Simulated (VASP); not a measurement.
# WS2 (R3m) in VASP: further runs

WS2 is run at these levels: PBE+D3(BJ); tasks: relaxation of shape and atoms at fixed volume, single point.

Program: VASP 6.6.1. These are calculated values, not measurements. Logs are shortened: lines on timing, memory, paths and dates and some standing lists are left out, and cuts for length are marked.

**1. The cell of the first run**

Symmetry: R3m, No. 160, trigonal system. The conventional cell has a = 3.214 Å, b = 3.214 Å, c = 19.226 Å, α = 90.00°, β = 90.00°, γ = 120.00°. W (site symmetry 3m) has 6 S at 2.44 Å and 6 W at 3.21 Å within 3.3 Å. Within 3.3 Å of S (site symmetry 3m) lie 3 W at 2.44 Å and 7 S at 3.18 to 3.21 Å. Within 3.3 Å of S (site symmetry 3m) lie 3 W at 2.44 Å and 7 S at 3.18 to 3.21 Å.

**2. Relaxation of shape and atoms at fixed volume, PBE+D3(BJ) (19.11 Å³/atom)**

The input, INCAR:

```
SYSTEM = WS2
ALGO     = Normal         ! electronic algorithm
EDIFF    = 1E-7           ! SCF threshold, eV
EDIFFG   = -0.01          ! ionic threshold
ENCUT    = 600            ! plane-wave cutoff, eV
GGA      = PE             ! functional
IBRION   = 2              ! ionic algorithm
ISIF     = 4              ! what is computed and relaxed
ISMEAR   = 0              ! smearing method
IVDW     = 12             ! dispersion correction
LASPH    = .TRUE.         ! aspherical terms in the spheres
LCHARG   = .FALSE.        ! write CHGCAR
LREAL    = .FALSE.        ! projectors in reciprocal space
LWAVE    = .FALSE.        ! write WAVECAR
NELM     = 100            ! most SCF steps
NSW      = 50             ! ionic steps
PREC     = Accurate       ! precision mode
SIGMA    = 0.02           ! smearing width, eV
```

The input, KPOINTS:

```
k-points
0
G
  12 12 12
  0 0 0
```

The input, POSCAR:

```
WS2
1.0
    1.6070998959      0.9278595575      6.4087287813
   -1.6070998959      0.9278595575      6.4087287813
    0.0000000000     -1.8557191150      6.4087287813
W S
1 2
Direct
    0.0006689228      0.0006689228      0.0006689228
    0.2512582158      0.2512582158      0.2512582158
    0.4167728613      0.4167728613      0.4167728613
```

Potentials or basis: VASP PAW PBE potentials, release 64 (W_sv, S).

Started as:

```console
> cat potpaw_PBE.64/W_sv/POTCAR potpaw_PBE.64/S/POTCAR > POTCAR
> mpirun -np 1 vasp_std > vasp.out
```

OUTCAR:

```text
SYSTEM = WS2
   EDIFF = 1E-7
   EDIFFG = -0.01
   ENCUT = 600
   GGA = PE
   IBRION = 2
   ISIF = 4
   ISMEAR = 0
   IVDW = 12
   LASPH = .TRUE.
   LREAL = .FALSE.
   NELM = 100
   NSW = 50
   PREC = Accurate
 IVDW          = 12

 ion  position               nearest neighbor table
   1  0.001  0.001  0.001-   2 2.44   2 2.44   2 2.44   3 2.44   3 2.44   3 2.44
   2  0.251  0.251  0.251-   1 2.44   1 2.44   1 2.44
   3  0.417  0.417  0.417-   1 2.44   1 2.44   1 2.44

  LATTYP: Found a trigonal (rhomboedric) cell.
 ALAT       =     6.6719935571
 COS(alpha) =     0.8839608590

  Lattice vectors:

 A1 = (   1.6070998959,   0.9278595575,   6.4087287813)
 A2 = (  -1.6070998959,   0.9278595575,   6.4087287813)
 A3 = (   0.0000000000,  -1.8557191150,   6.4087287813)

Analysis of symmetry for initial positions (statically):
=====================================================================
 Subroutine PRICEL returns:
 Original cell was already a primitive cell.

 Routine SETGRP: Setting up the symmetry group for a
 trigonal (rhombohedral) supercell.

 Subroutine GETGRP returns: Found  6 space group operations
 (whereof  6 operations were pure point group operations)
 out of a pool of 12 trial point group operations.

The static configuration has the point symmetry C_3v.

Analysis of symmetry for dynamics (positions and initial velocities):
=====================================================================
 Subroutine PRICEL returns:
 Original cell was already a primitive cell.

 Routine SETGRP: Setting up the symmetry group for a
 trigonal (rhombohedral) supercell.

 Subroutine GETGRP returns: Found  6 space group operations
 (whereof  6 operations were pure point group operations)
 out of a pool of 12 trial point group operations.

The dynamic configuration has the point symmetry C_3v.

 Subroutine INISYM returns: Found  6 space group operations
 (whereof  6 operations are pure point group operations),
 and found     1 'primitive' translations

----------------------------------------------------------------------------------------

                                     Primitive cell

  volume of cell :      57.3388

  direct lattice vectors                    reciprocal lattice vectors
     1.607099896  0.927859558  6.408728781     0.311119428  0.179624885  0.052012395
    -1.607099896  0.927859558  6.408728781    -0.311119428  0.179624885  0.052012395
     0.000000000 -1.855719115  6.408728781     0.000000000 -0.359249771  0.052012395

  length of vectors
     6.671993557  6.671993557  6.671993557     0.362995437  0.362995437  0.362995437

  position of ions in fractional coordinates (direct lattice)
     0.000668923  0.000668923  0.000668923
     0.251258216  0.251258216  0.251258216
     0.416772861  0.416772861  0.416772861

  ion indices of the primitive-cell ions
   primitive index   ion index
                 1           1
                 2           2
                 3           3

----------------------------------------------------------------------------------------

 KPOINTS: k-points

Automatic generation of k-mesh.
 Grid dimensions read from file:
 generate k-points for:   12   12   12

 Generating k-lattice:

  Cartesian coordinates                     Fractional coordinates (reciprocal lattice)
     0.025926619  0.014968740  0.004334366     0.083333333 -0.000000000 -0.000000000
    -0.025926619  0.014968740  0.004334366    -0.000000000  0.083333333 -0.000000000
     0.000000000 -0.029937481  0.004334366    -0.000000000 -0.000000000  0.083333333

  Length of vectors
     0.030249620  0.030249620  0.030249620

  Shift w.r.t. Gamma in fractional coordinates (k-lattice)
     0.000000000  0.000000000  0.000000000

 Subroutine IBZKPT returns following result:
 ===========================================

 Found    189 irreducible k-points:

 Following reciprocal coordinates:
            Coordinates               Weight
  0.000000  0.000000  0.000000      1.000000
  0.083333  0.000000  0.000000      6.000000
  0.166667  0.000000  0.000000      6.000000
  0.250000  0.000000  0.000000      6.000000
  0.333333  0.000000  0.000000      6.000000
  0.416667 -0.000000  0.000000      6.000000
[... 16 lines left out ...]
  0.500000  0.166667  0.000000     12.000000
 -0.416667  0.166667  0.000000     12.000000
 [... further k-points ...]
   k-points           NKPTS =    189   k-points in BZ     NKDIM =    189   number of bands    NBANDS=     17
   number of dos      NEDOS =    301   number of ions     NIONS =      3
   total plane-waves  NPLWV = 157464
   dimension x,y,z NGX =    54 NGY =   54 NGZ =   54
   dimension x,y,z NGXF=   108 NGYF=  108 NGZF=  108
   ions per type =               1   2
   NGX,Y,Z   is equivalent  to a cutoff of  13.46, 13.46, 13.46 a.u.
   NGXF,Y,Z  is equivalent  to a cutoff of  26.91, 26.91, 26.91 a.u.
 SYSTEM =  WS2
   PREC   = accura    normal or accurate (medium, high low for compatibility)
   ISTART =      0    job   : 0-new  1-cont  2-samecut
   ICHARG =      2    charge: 1-file 2-atom 10-const
   ISPIN  =      1    spin polarized calculation?
   LNONCOLLINEAR =      F non collinear calculations
   LSORBIT =      F    spin-orbit coupling
   LASPH  =      T    aspherical Exc in radial PAW
   ENCUT  =  600.0 eV  44.10 Ry    6.64 a.u.  13.33 13.33 13.33*2*pi/ulx,y,z
   NELM   =    100;   NELMIN=  2; NELMDL= -5     # of ELM steps
   EDIFF  = 0.1E-06   stopping-criterion for ELM
   LREAL  =      F    real-space projection
   EDIFFG = -.1E-01   stopping-criterion for IOM
   NSW    =     50    number of steps for IOM
   IBRION =      2    ionic relax: 0-MD 1-quasi-New 2-CG
   NFREE  =      1    steps in history (QN), initial steepest desc. (CG)
   ISIF   =      4    stress and relaxation
   ISYM   =      2    0-nonsym 1-usesym 2-fastsym
   POTIM  = 0.5000    time-step for ionic-motion
   TEBEG  =    0.0;   TEEND  =   0.0 temperature during run
   PSTRESS=    0.0 pullay stress
   NELECT =      26.0000    total number of electrons
   NUPDOWN=      -1.0000    fix difference up-down
   EMIN   =  10.00;   EMAX   =-10.00  energy-range for DOS
   EFERMI =   0.00;   METHOD = LEGACY
   ISMEAR =     0;   SIGMA  =   0.02  broadening in eV -4-tet -1-fermi 0-gaus
   EFERMI_NEDOS =   21; number of points for ismear=-14 and -15
   IALGO  =     38    algorithm
   IMIX   =      4    mixing-type and parameters
     AMIX     =   0.40;   BMIX     =  1.00
     AMIX_MAG =   1.60;   BMIX_MAG =  1.00
  volume/ion in A,a.u.               =      19.11       128.98
  Fermi-wavevector in a.u.,A,eV,Ry     =   1.257718  2.376742 21.522430  1.581854
  Thomas-Fermi vector in A             =   2.391363
   LORBIT       =      0    0 simple, 1 ext, 2 COOP (PROOUT), +10 PAW based schemes
   GGA     = PE    functional components
   LHFCALC =     F    Hartree Fock is set to
   AEXX    =    0.0000 exact exchange contribution
   IVDW    =    12    specifies the selected vdW correction
   LEPSILON=     F    determine dielectric tensor
   LRPA    =     F    only Hartree local field effects (RPA)
 conjugate gradient relaxation of ions
 non-spin polarized calculation
 Gauss-broadening in eV      SIGMA  =   0.02
  energy-cutoff  :      600.00
  volume of cell :       57.34
 maximum number of plane-waves:      1934
 NGX is ok and might be reduce to    54
   NGX = 27   NGY = 27   NGZ = 27

--------------------------------------- Ionic step        1  -------------------------------------------

 number of electron      26.0000000 magnetization

 Free energy of the ion-electron system (eV)
  ---------------------------------------------------
  ext. energy  EPLUGINS =         0.00000000
  ---------------------------------------------------
  free energy    TOTEN  =       -23.63414133 eV

  energy without entropy =      -23.63414133  energy(sigma->0) =      -23.63414133

------------------------ aborting loop because EDIFF is reached ----------------------------------------

 Edisp (eV)   -1.18421

 E8    (eV) :    -0.4973

  FORCE on cell =-STRESS in cart. coord.  units (eV):
  Direction    XX          YY          ZZ          XY          YZ          ZX
  --------------------------------------------------------------------------------------
  -------------------------------------------------------------------------------------
  Total      -2.52674    -2.52674    -2.63842     0.00000     0.00000     0.00000
  in kB     -70.60298   -70.60298   -73.72341     0.00000     0.00000     0.00000
  external pressure =      -71.64 kB  Pullay stress =        0.00 kB
[... 268 lines left out ...]
  energy  without entropy=      -24.8504148012  energy(sigma->0) =      -24.85041480

--------------------------------------- Ionic step        8  -------------------------------------------

 number of electron      26.0000000 magnetization

 Free energy of the ion-electron system (eV)
  ---------------------------------------------------
  ext. energy  EPLUGINS =         0.00000000
  ---------------------------------------------------
  free energy    TOTEN  =       -23.66613388 eV

  energy without entropy =      -23.66613388  energy(sigma->0) =      -23.66613388

 E-fermi :   6.7201     XC(G=0): -10.4438

 val. band max:        6.3932902409   @ k =   0.5000   0.5000   0.5000
 cond. band min:       7.6900293104   @ k =  -0.1667   0.1667   0.0000
 fundamental gap:      1.2967390695
 Fermi energy:         6.7200885320

 k-point     1 :       0.0000    0.0000    0.0000
  band No.  band energies     occupation
      1     -68.0799      2.00000
      2     -32.3159      2.00000
      3     -32.1628      2.00000
      4     -32.1628      2.00000
      5      -8.8609      2.00000
      6      -7.0885      2.00000
[... 9 lines left out ...]
     16       9.0115      0.00000
     17       9.0115      0.00000
[... 443 lines left out ...]
      1     -68.0620      2.00000
      2     -32.4686      2.00000
      3     -32.2939      2.00000
      4     -32.2508      2.00000
      5      -6.5559      2.00000
      6      -6.3406      2.00000
[... 9 lines left out ...]
     16       9.6952      0.00000
     17      10.8200      0.00000

 [... further k-points ...]

------------------------ aborting loop because EDIFF is reached ----------------------------------------

 Edisp (eV)   -1.18430

 E8    (eV) :    -0.4975

  FORCE on cell =-STRESS in cart. coord.  units (eV):
  Direction    XX          YY          ZZ          XY          YZ          ZX
  --------------------------------------------------------------------------------------
  -------------------------------------------------------------------------------------
  Total      -0.86639    -0.86639    -0.84698     0.00000     0.00000    -0.00000
  in kB     -24.20897   -24.20897   -23.66667     0.00000     0.00000    -0.00000
  external pressure =      -24.03 kB  Pullay stress =        0.00 kB
[... 18 lines left out ...]
  FREE ENERGIE OF THE ION-ELECTRON SYSTEM (eV)
  ---------------------------------------------------
  free  energy   TOTEN  =       -24.8504295972 eV

  energy  without entropy=      -24.8504295972  energy(sigma->0) =      -24.85042960

 reached required accuracy - stopping structural energy minimisation
```

It took 47 min on 1 thread of AMD EPYC 9R45 (Zen 5), shared host; peak memory 0.57 GiB.

What came out:

| Property | Result |
| --- | --- |
| Free energy | -24.8504 eV |
| Energy gained by relaxing | 10.7 meV/atom |
| Ionic steps | 8 |
| Pressure after relaxing | -2.4 GPa |
| Band gap on the k mesh | 1.30 eV (least direct gap 1.84 eV) |
| Dispersion energy per atom | -0.395 eV |

Forces in eV/Å, atoms in the order of the input:
```
W    0.000  0.000  0.003
S    0.000  0.000 -0.002
S    0.000  0.000 -0.001
```

Step by step:
```
step  energy change (eV)  largest force (eV/Å)  pressure (GPa)  volume (Å³)
   1              0.0000                0.6076           -7.16        57.34
   2             -0.0184                0.0330           -4.47        57.34
   3             -0.0184                0.0242           -4.43        57.34
   4             -0.0286                0.0042           -3.39        57.34
   5             -0.0321                0.0207           -2.29        57.34
   6             -0.0321                0.0199           -2.34        57.34
   7             -0.0321                0.0221           -2.48        57.34
   8             -0.0321                0.0026           -2.40        57.34
```

Final structure:
```
CELL_PARAMETERS angstrom
1.58976 0.91785 6.54929
-1.58976 0.91785 6.54929
0.00000 -1.83570 6.54929
ATOMIC_POSITIONS crystal
W 0.00067 0.00067 0.00067
S 0.25402 0.25402 0.25402
S 0.41401 0.41401 0.41401
```

Caveat: spin-orbit coupling is left out, which moves the levels of the heavy elements. A k mesh can miss the band edges.

**3. Single point, PBE+D3(BJ)**

This run uses another cell than the first one, of 17.38 Å³/atom.

The input, INCAR:

```
SYSTEM = WS2
PREC = Accurate
ENCUT = 520
EDIFF = 1E-6
ISMEAR = 0
SIGMA = 0.05
LREAL = .FALSE.
LASPH = .TRUE.
NELM = 80
ALGO = Normal
ISIF = 2
LWAVE = .FALSE.
LCHARG = .FALSE.
GGA = PE
IVDW = 12
NBANDS = 20
```

The input, KPOINTS:

```
Automatic mesh
0
G
  12 12 12
  0 0 0
```

The input, POSCAR:

```
WS2
1.0
    1.5786015672      0.9114060398      6.0393060278
   -1.5786015672      0.9114060398      6.0393060278
    0.0000000000     -1.8228120795      6.0393060278
W S
1 2
Direct
    0.9993445368      0.9993445368      0.9993445368
    0.7527776226      0.7527776226      0.7527776226
    0.5791778407      0.5791778407      0.5791778407
```

Potentials or basis: VASP PAW PBE potentials, release 64 (W_sv, S).

Started as:

```console
> cat potpaw_PBE.64/W_sv/POTCAR potpaw_PBE.64/S/POTCAR > POTCAR
> mpirun -np 1 vasp_std > vasp.out
```

OUTCAR:

```text
SYSTEM = WS2
   PREC = Accurate
   ENCUT = 520
   EDIFF = 1E-6
   ISMEAR = 0
   LREAL = .FALSE.
   LASPH = .TRUE.
   NELM = 80
   ISIF = 2
   GGA = PE
   IVDW = 12
 IVDW          = 12

 ion  position               nearest neighbor table
   1  0.999  0.999  0.999-   2 2.41   2 2.41   2 2.41   3 2.41   3 2.41   3 2.41
   2  0.753  0.753  0.753-   1 2.41   1 2.41   1 2.41
   3  0.579  0.579  0.579-   1 2.41   1 2.41   1 2.41

  LATTYP: Found a trigonal (rhomboedric) cell.
 ALAT       =     6.3083960858
 COS(alpha) =     0.8747617046

  Lattice vectors:

 A1 = (   1.5786015672,   0.9114060398,   6.0393060278)
 A2 = (  -1.5786015672,   0.9114060398,   6.0393060278)
 A3 = (   0.0000000000,  -1.8228120795,   6.0393060278)

Analysis of symmetry for initial positions (statically):
=====================================================================
 Subroutine PRICEL returns:
 Original cell was already a primitive cell.

 Routine SETGRP: Setting up the symmetry group for a
 trigonal (rhombohedral) supercell.

 Subroutine GETGRP returns: Found  6 space group operations
[... 164 lines left out ...]

  energy without entropy =      -23.58821993  energy(sigma->0) =      -23.58821993

 E-fermi :   8.2490     XC(G=0): -11.1012

 val. band max:        7.8280977230   @ k =   0.5000   0.5000   0.5000
 cond. band min:       8.7605503250   @ k =  -0.1667   0.1667   0.0000
 fundamental gap:      0.9324526020
 Fermi energy:         8.2490019318

 k-point     1 :       0.0000    0.0000    0.0000
  band No.  band energies     occupation
      1     -66.8764      2.00000
      2     -31.1348      2.00000
      3     -30.9569      2.00000
      4     -30.9569      2.00000
      5      -7.9192      2.00000
      6      -5.8615      2.00000
[... 541 lines left out ...]
     19      15.9465      0.00000
     20      16.0773      0.00000

 [... further k-points ...]

------------------------ aborting loop because EDIFF is reached ----------------------------------------

 Edisp (eV)   -1.31036

 E8    (eV) :    -0.5508

  FORCE on cell =-STRESS in cart. coord.  units (eV):
  Direction    XX          YY          ZZ          XY          YZ          ZX
  --------------------------------------------------------------------------------------
  -------------------------------------------------------------------------------------
  Total      -0.00435    -0.00435    -0.00469     0.00000    -0.00000     0.00000
  in kB      -0.13366    -0.13366    -0.14427     0.00000    -0.00000     0.00000
  external pressure =       -0.14 kB  Pullay stress =        0.00 kB

 VOLUME and BASIS-vectors are now :
 -----------------------------------------------------------------------------
  energy-cutoff  :      520.00
  volume of cell :       52.13
      direct lattice vectors                 reciprocal lattice vectors
     1.578601567  0.911406040  6.039306028     0.316736034  0.182867635  0.055193980
    -1.578601567  0.911406040  6.039306028    -0.316736034  0.182867635  0.055193980
     0.000000000 -1.822812080  6.039306028     0.000000000 -0.365735269  0.055193980

 POSITION                                       TOTAL-FORCE (eV/Angst)
 -----------------------------------------------------------------------------------
      0.00000      0.00000     18.10604         0.000000      0.000000      0.000630
      0.00000      0.00000     13.63876         0.000000      0.000000      0.002129
      0.00000      0.00000     10.49350         0.000000     -0.000000     -0.002759
 -----------------------------------------------------------------------------------
    total drift:                               -0.000000     -0.000000     -0.000180

  FREE ENERGIE OF THE ION-ELECTRON SYSTEM (eV)
  ---------------------------------------------------
  free  energy   TOTEN  =       -24.8985773706 eV

  energy  without entropy=      -24.8985773706  energy(sigma->0) =      -24.89857737
```

stdout:

```text
POSCAR found type information on POSCAR W S
 POSCAR found :  2 types and       3 ions
 scaLAPACK will be used
 LDA part: xc-table for (Slater+PW92), standard interpolation
 POSCAR, INCAR and KPOINTS ok, starting setup
 FFT: planning ... GRIDC
 FFT: planning ... GRID_SOFT
 FFT: planning ... GRID
 WAVECAR not read
 entering main loop
```

Wall time 7.6 min (1 thread of AMD EPYC 7R43 (Zen 3), shared host); peak memory 0.41 GiB.

What came out:

| Property | Result |
| --- | --- |
| Free energy | -24.8986 eV |
| Pressure | 0.0 GPa |
| Band gap on the k mesh | 0.93 eV (least direct gap 1.92 eV) |
| Dispersion energy per atom | -0.437 eV |

Forces in eV/Å, atoms in the order of the input:
```
W    0.000  0.000  0.001
S    0.000  0.000  0.002
S    0.000  0.000 -0.003
```

Caveat: spin-orbit coupling is left out, which moves the levels of the heavy elements.
